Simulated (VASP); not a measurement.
**K2As3: single point with PBE**

The system is K2As3.

```xyz
5
Lattice="4.6178 0.0000 0.0000 -2.3089 3.9991 0.0000 0.0000 0.0000 7.1845" Properties=species:S:1:pos:R:3 pbc="T T T"
K     0.0000    2.6661    1.7602
K     2.3089    1.3330    5.4243
As    0.0000    0.0000    0.0000
As    0.0000    2.6661    4.6340
As    2.3089    1.3330    2.5505
```

```
Program             : VASP 6.6.1
Task                : single point
Functional          : PBE
Potentials or basis : VASP PAW PBE potentials, release 64 (K_sv, As)
Cutoff              : 520 eV
k mesh              : 6 × 6 × 4
Occupations         : gaussian, width 0.1 eV
Spin                : no spin polarisation
```

```json
{
 "Pressure": "7.0 GPa",
 "Largest force": "1.865 eV/Å",
 "Band gap on the k mesh": "zero (an odd number of electrons rules out a gap without spin polarisation)"
}
```

Forces in eV/Å, atoms in the order of the input:
```
K    0.000  0.000 -1.865
K    0.000  0.000  1.865
As   0.000  0.000  0.000
As   0.000  0.000 -0.676
As   0.000  0.000  0.676
```

Stress tensor (GPa, compression positive):
```
10.17  0.00  0.00
 0.00 10.17  0.00
 0.00  0.00  0.73
```

Levels at points of the mesh, in eV from the Fermi level:
```
           k point  band 12  band 13  band 14  band 15  band 16  band 17  band 18  band 19  band 20  band 21
(0.00, 0.00, 0.00)    -1.33    -1.17    -0.98    -0.98    -0.78    -0.78     1.10     1.10     1.81     4.45
(0.50, 0.00, 0.00)    -2.23    -1.89    -1.67    -1.18    -0.20     0.08     0.52     0.87     1.67     4.30
(0.00, 0.00, 0.50)    -2.14    -1.35    -1.35    -0.06    -0.06     0.39     0.44     0.62     0.62     5.20
(0.50, 0.00, 0.50)    -2.95    -1.41    -1.36    -1.16    -0.39     0.12     0.20     1.16     1.61     5.32
```

Run time: 70 s on 1 thread of Intel(R) Xeon(R) Platinum 8259CL CPU @ 2.50GHz (Skylake/Cascade Lake), with other jobs on the host, peak memory 0.27 GiB.

Caveat: the stress differs along the axes, from 1 to 10 GPa; an odd number of electrons without spin polarisation forces a metal; a magnetic or distorted state may lie lower.
